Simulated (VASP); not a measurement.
# MgO (Fm-3m) in VASP: single point with LDA

Aim: the single point of MgO with LDA.

Everything below comes from runs of VASP 6.6.1. Logs are shortened: lines on timing, memory, paths and dates and some standing lists are left out, and cuts for length are marked.

**What was measured.**

From “Electronic structure of alkaline earth and post-transition metal oxides”, 2009, arxiv:0908.1581, for a bulk crystal of MgO: band gap 7.83 eV.

The runs below are set against these values where they give the same quantity.

## (1) The cell of the first run

It takes space group Fm-3m (No. 225, cubic). Conventional cell: a = 4.163 Å, b = 4.163 Å, c = 4.163 Å, α = 90.00°, β = 90.00°, γ = 90.00°. Mg (site symmetry m-3m) has 6 O at 2.08 Å within 2.8 Å. Within 2.8 Å of O (site symmetry m-3m) lie 6 Mg at 2.08 Å.

## (2) Single point, LDA

The input, INCAR:

```
PREC = Accurate
ENCUT = 840
EDIFF = 1E-6
ISMEAR = 0
SIGMA = 0.1
LREAL = False
LASPH = True
NELM = 120
ALGO = Normal
ISIF = 2
LWAVE = False
LCHARG = False
GGA = CA
NBANDS = 15
GGA_COMPAT = False
```

The input, KPOINTS:

```
Automatic mesh
0
Gamma
  8 8 8
```

The input, POSCAR:

```
MgO
1.0
    0.0000000000      2.0815711844      2.0815711844
    2.0815711844      0.0000000000      2.0815711844
    2.0815711844      2.0815711844      0.0000000000
Mg O
1 1
Direct
    0.0000000000      0.0000000000      0.0000000000
    0.5000000000      0.5000000000      0.5000000000
```

Potentials or basis: VASP PAW LDA potentials, release 64 (Mg_sv, O).

Command:

```
$ cat potpaw_LDA.64/Mg_sv/POTCAR potpaw_LDA.64/O/POTCAR > POTCAR
$ mpirun -np 1 vasp_std > vasp.out
```

OUTCAR:

```text
PREC = Accurate
   ENCUT = 840
   EDIFF = 1E-6
   ISMEAR = 0
   LREAL = False
   LASPH = True
   NELM = 120
   ISIF = 2
   GGA = CA

 ion  position               nearest neighbor table
   1  0.000  0.000  0.000-   2 2.08   2 2.08   2 2.08   2 2.08   2 2.08   2 2.08
   2  0.500  0.500  0.500-   1 2.08   1 2.08   1 2.08   1 2.08   1 2.08   1 2.08

  LATTYP: Found a face centered cubic cell.
 ALAT       =     4.1631423688

  Lattice vectors:

 A1 = (   0.0000000000,   2.0815711844,   2.0815711844)
 A2 = (   2.0815711844,   0.0000000000,   2.0815711844)
 A3 = (   2.0815711844,   2.0815711844,   0.0000000000)

Analysis of symmetry for initial positions (statically):
=====================================================================
 Subroutine PRICEL returns:
 Original cell was already a primitive cell.

 Routine SETGRP: Setting up the symmetry group for a
 face centered cubic supercell.

 Subroutine GETGRP returns: Found 48 space group operations
 (whereof 48 operations were pure point group operations)
 out of a pool of 48 trial point group operations.

The static configuration has the point symmetry O_h .

Analysis of symmetry for dynamics (positions and initial velocities):
=====================================================================
 Subroutine PRICEL returns:
 Original cell was already a primitive cell.

 Routine SETGRP: Setting up the symmetry group for a
 face centered cubic supercell.

 Subroutine GETGRP returns: Found 48 space group operations
 (whereof 48 operations were pure point group operations)
 out of a pool of 48 trial point group operations.

The dynamic configuration has the point symmetry O_h .

 Subroutine INISYM returns: Found 48 space group operations
 (whereof 48 operations are pure point group operations),
 and found     1 'primitive' translations

----------------------------------------------------------------------------------------

                                     Primitive cell

  volume of cell :      18.0386

  direct lattice vectors                    reciprocal lattice vectors
     0.000000000  2.081571184  2.081571184    -0.240203171  0.240203171  0.240203171
     2.081571184  0.000000000  2.081571184     0.240203171 -0.240203171  0.240203171
     2.081571184  2.081571184  0.000000000     0.240203171  0.240203171 -0.240203171

  length of vectors
     2.943786200  2.943786200  2.943786200     0.416044097  0.416044097  0.416044097

  position of ions in fractional coordinates (direct lattice)
     0.000000000  0.000000000  0.000000000
     0.500000000  0.500000000  0.500000000

  ion indices of the primitive-cell ions
   primitive index   ion index
                 1           1
                 2           2

----------------------------------------------------------------------------------------

 KPOINTS: Automatic mesh

Automatic generation of k-mesh.
 Grid dimensions read from file:
 generate k-points for:    8    8    8

 Generating k-lattice:

  Cartesian coordinates                     Fractional coordinates (reciprocal lattice)
    -0.030025396  0.030025396  0.030025396     0.125000000  0.000000000  0.000000000
     0.030025396 -0.030025396  0.030025396     0.000000000  0.125000000  0.000000000
     0.030025396  0.030025396 -0.030025396     0.000000000  0.000000000  0.125000000

  Length of vectors
     0.052005512  0.052005512  0.052005512

  Shift w.r.t. Gamma in fractional coordinates (k-lattice)
     0.000000000  0.000000000  0.000000000

 Subroutine IBZKPT returns following result:
 ===========================================

 Found     29 irreducible k-points:

 Following reciprocal coordinates:
            Coordinates               Weight
  0.000000  0.000000  0.000000      1.000000
  0.125000  0.000000  0.000000      8.000000
  0.250000  0.000000  0.000000      8.000000
  0.375000  0.000000  0.000000      8.000000
  0.500000  0.000000  0.000000      4.000000
  0.125000  0.125000  0.000000      6.000000
[... 16 lines left out ...]
  0.500000  0.250000  0.125000     48.000000
 -0.375000  0.250000  0.125000     24.000000
 [... further k-points ...]
   k-points           NKPTS =     29   k-points in BZ     NKDIM =     29   number of bands    NBANDS=     15
   number of dos      NEDOS =    301   number of ions     NIONS =      2
   total plane-waves  NPLWV =  21952
   dimension x,y,z NGX =    28 NGY =   28 NGZ =   28
   dimension x,y,z NGXF=    56 NGYF=   56 NGZF=   56
   ions per type =               1   1
   NGX,Y,Z   is equivalent  to a cutoff of  15.81, 15.81, 15.81 a.u.
   NGXF,Y,Z  is equivalent  to a cutoff of  31.63, 31.63, 31.63 a.u.
 SYSTEM =  unknown system
   PREC   = accura    normal or accurate (medium, high low for compatibility)
   ISTART =      0    job   : 0-new  1-cont  2-samecut
   ICHARG =      2    charge: 1-file 2-atom 10-const
   ISPIN  =      1    spin polarized calculation?
   LNONCOLLINEAR =      F non collinear calculations
   LSORBIT =      F    spin-orbit coupling
   LASPH  =      T    aspherical Exc in radial PAW
   ENCUT  =  840.0 eV  61.74 Ry    7.86 a.u.   6.96  6.96  6.96*2*pi/ulx,y,z
   NELM   =    120;   NELMIN=  2; NELMDL= -5     # of ELM steps
   EDIFF  = 0.1E-05   stopping-criterion for ELM
   LREAL  =      F    real-space projection
   EDIFFG = 0.1E-04   stopping-criterion for IOM
   NSW    =      0    number of steps for IOM
   IBRION =     -1    ionic relax: 0-MD 1-quasi-New 2-CG
   NFREE  =      0    steps in history (QN), initial steepest desc. (CG)
   ISIF   =      2    stress and relaxation
   ISYM   =      2    0-nonsym 1-usesym 2-fastsym
   POTIM  = 0.5000    time-step for ionic-motion
   TEBEG  =    0.0;   TEEND  =   0.0 temperature during run
   PSTRESS=    0.0 pullay stress
   NELECT =      16.0000    total number of electrons
   NUPDOWN=      -1.0000    fix difference up-down
   EMIN   =  10.00;   EMAX   =-10.00  energy-range for DOS
   EFERMI =   0.00;   METHOD = LEGACY
   ISMEAR =     0;   SIGMA  =   0.10  broadening in eV -4-tet -1-fermi 0-gaus
   EFERMI_NEDOS =   21; number of points for ismear=-14 and -15
   IALGO  =     38    algorithm
   IMIX   =      4    mixing-type and parameters
     AMIX     =   0.40;   BMIX     =  1.00
     AMIX_MAG =   1.60;   BMIX_MAG =  1.00
  volume/ion in A,a.u.               =       9.02        60.87
  Fermi-wavevector in a.u.,A,eV,Ry     =   1.572945  2.972435 33.662939  2.474156
  Thomas-Fermi vector in A             =   2.674303
   LORBIT       =      0    0 simple, 1 ext, 2 COOP (PROOUT), +10 PAW based schemes
   GGA     = CA    functional components
   LHFCALC =     F    Hartree Fock is set to
   AEXX    =    0.0000 exact exchange contribution
   IVDW    =     0    specifies the selected vdW correction
   LEPSILON=     F    determine dielectric tensor
   LRPA    =     F    only Hartree local field effects (RPA)
 non-spin polarized calculation
 Gauss-broadening in eV      SIGMA  =   0.10
  energy-cutoff  :      840.00
  volume of cell :       18.04
 maximum number of plane-waves:      1012
   NGX = 13   NGY = 13   NGZ = 13

 number of electron      15.9999996 magnetization

 Free energy of the ion-electron system (eV)
  ---------------------------------------------------
  ext. energy  EPLUGINS =         0.00000000
  ---------------------------------------------------
  free energy    TOTEN  =       -13.23362096 eV

  energy without entropy =      -13.23362096  energy(sigma->0) =      -13.23362096

 E-fermi :   3.5549     XC(G=0): -12.1156

 val. band max:        2.8388790865   @ k =   0.0000   0.0000   0.0000
 cond. band min:       7.8550472758   @ k =   0.0000   0.0000   0.0000
 fundamental gap:      5.0161681893
 Fermi energy:         3.5549366151

 k-point     1 :       0.0000    0.0000    0.0000
  band No.  band energies     occupation
      1     -68.3845      2.00000
      2     -35.8413      2.00000
      3     -35.8413      2.00000
      4     -35.8413      2.00000
      5     -14.3315      2.00000
      6       2.8389      2.00000
      7       2.8389      2.00000
      8       2.8389      2.00000
      9       7.8550      0.00000
     10      18.5591      0.00000
     11      18.5591      0.00000
     12      18.5591      0.00000
     13      22.6801      0.00000
     14      24.3566      0.00000
     15      24.3566      0.00000

 k-point     2 :       0.1250    0.0000    0.0000
  band No.  band energies     occupation
      1     -68.3829      2.00000
      2     -35.8569      2.00000
      3     -35.8428      2.00000
      4     -35.8428      2.00000
      5     -14.1458      2.00000
      6       1.8624      2.00000
      7       2.7265      2.00000
      8       2.7265      2.00000
      9       8.7546      0.00000
     10      16.8997      0.00000
     11      18.9382      0.00000
     12      18.9382      0.00000
     13      23.4277      0.00000
     14      23.4277      0.00000
     15      24.9029      0.00000

 k-point     3 :       0.2500    0.0000    0.0000
  band No.  band energies     occupation
      1     -68.3790      2.00000
      2     -35.8943      2.00000
      3     -35.8466      2.00000
      4     -35.8466      2.00000
      5     -13.6610      2.00000
      6       0.0814      2.00000
      7       2.4682      2.00000
      8       2.4682      2.00000
      9      10.1495      0.00000
     10      15.4181      0.00000
     11      19.4933      0.00000
     12      19.4933      0.00000
     13      23.0341      0.00000
     14      23.0341      0.00000
     15      25.1131      0.00000

 k-point     4 :       0.3750    0.0000    0.0000
  band No.  band energies     occupation
      1     -68.3751      2.00000
      2     -35.9313      2.00000
      3     -35.8503      2.00000
      4     -35.8503      2.00000
      5     -13.1086      2.00000
      6      -1.4175      2.00000
      7       2.2257      2.00000
      8       2.2257      2.00000
      9      10.7527      0.00000
     10      15.3574      0.00000
     11      19.3660      0.00000
     12      19.3660      0.00000
     13      24.3139      0.00000
     14      24.3566      0.00000
     15      24.3566      0.00000
[... 307 lines left out ...]
 k-point    22 :       0.3750    0.2500    0.1250
  band No.  band energies     occupation
      1     -68.3760      2.00000
      2     -35.9016      2.00000
      3     -35.8651      2.00000
      4     -35.8521      2.00000
      5     -13.3226      2.00000
      6      -0.2954      2.00000
      7       1.6191      2.00000
      8       2.1785      2.00000
      9      11.5709      0.00000
     10      14.2499      0.00000
     11      18.0281      0.00000
     12      20.4864      0.00000
     13      20.9893      0.00000
     14      25.3677      0.00000
     15      28.8997      0.00000

 k-point    23 :       0.5000    0.2500    0.1250
  band No.  band energies     occupation
      1     -68.3729      2.00000
      2     -35.9210      2.00000
      3     -35.8749      2.00000
      4     -35.8574      2.00000
      5     -12.8943      2.00000
      6      -1.0402      2.00000
      7       1.0133      2.00000
      8       1.9102      2.00000
      9      12.4763      0.00000
     10      14.5398      0.00000
     11      16.8752      0.00000
     12      20.1041      0.00000
     13      22.6123      0.00000
     14      25.3827      0.00000
     15      29.0888      0.00000

 k-point    24 :      -0.3750    0.2500    0.1250
  band No.  band energies     occupation
      1     -68.3713      2.00000
      2     -35.9294      2.00000
      3     -35.8774      2.00000
      4     -35.8605      2.00000
      5     -12.7025      2.00000
      6      -1.3622      2.00000
      7       0.7962      2.00000
      8       1.7846      2.00000
      9      12.5904      0.00000
     10      15.1726      0.00000
     11      16.4390      0.00000
     12      19.8634      0.00000
     13      23.5058      0.00000
     14      25.0503      0.00000
     15      29.2092      0.00000

 [... further k-points ...]

------------------------ aborting loop because EDIFF is reached ----------------------------------------

  FORCE on cell =-STRESS in cart. coord.  units (eV):
  Direction    XX          YY          ZZ          XY          YZ          ZX
  --------------------------------------------------------------------------------------
  -------------------------------------------------------------------------------------
  Total        0.0136939      0.0136939      0.0136939     -0.0000000      0.0000000     -0.0000000
  in kB        1.2162790      1.2162790      1.2162790     -0.0000000      0.0000000     -0.0000000
  external PRESSURE =       1.2162790 kB  Pullay stress =       0.0000000 kB

 VOLUME and BASIS-vectors are now :
 -----------------------------------------------------------------------------
  energy-cutoff  :      840.00
  volume of cell :       18.04
      direct lattice vectors                 reciprocal lattice vectors
     0.000000000  2.081571184  2.081571184    -0.240203171  0.240203171  0.240203171
     2.081571184  0.000000000  2.081571184     0.240203171 -0.240203171  0.240203171
     2.081571184  2.081571184  0.000000000     0.240203171  0.240203171 -0.240203171

 POSITION                                       TOTAL-FORCE (eV/Angst)
 -----------------------------------------------------------------------------------
      0.00000      0.00000      0.00000         0.000000     -0.000000     -0.000000
      2.08157      2.08157      2.08157        -0.000000      0.000000      0.000000
 -----------------------------------------------------------------------------------
    total drift:                                0.000000      0.000000      0.000000

  FREE ENERGIE OF THE ION-ELECTRON SYSTEM (eV)
  ---------------------------------------------------
  free  energy   TOTEN  =       -13.2336209600 eV

  energy  without entropy=      -13.2336209600  energy(sigma->0) =      -13.23362096
```

It took 10 s on 1 thread of AMD EPYC 7R13 (Zen 3), shared host; peak memory 0.11 GiB.

What came out:

```
Free energy            : -13.2336 eV
Pressure               : 0.1 GPa
Band gap on the k mesh : 5.02 eV
```

## (3) Against experiment

Step 2. Against the measured gap of MgO, 7.83 eV (quoted in “Electronic structure of alkaline earth and post-transition metal oxides”, 2009, arxiv:0908.1581), the calculated 5.02 eV is off by -2.81 eV. The value is that of LDA, without temperature or zero-point motion. Semilocal functionals fall short of measured gaps as a rule.
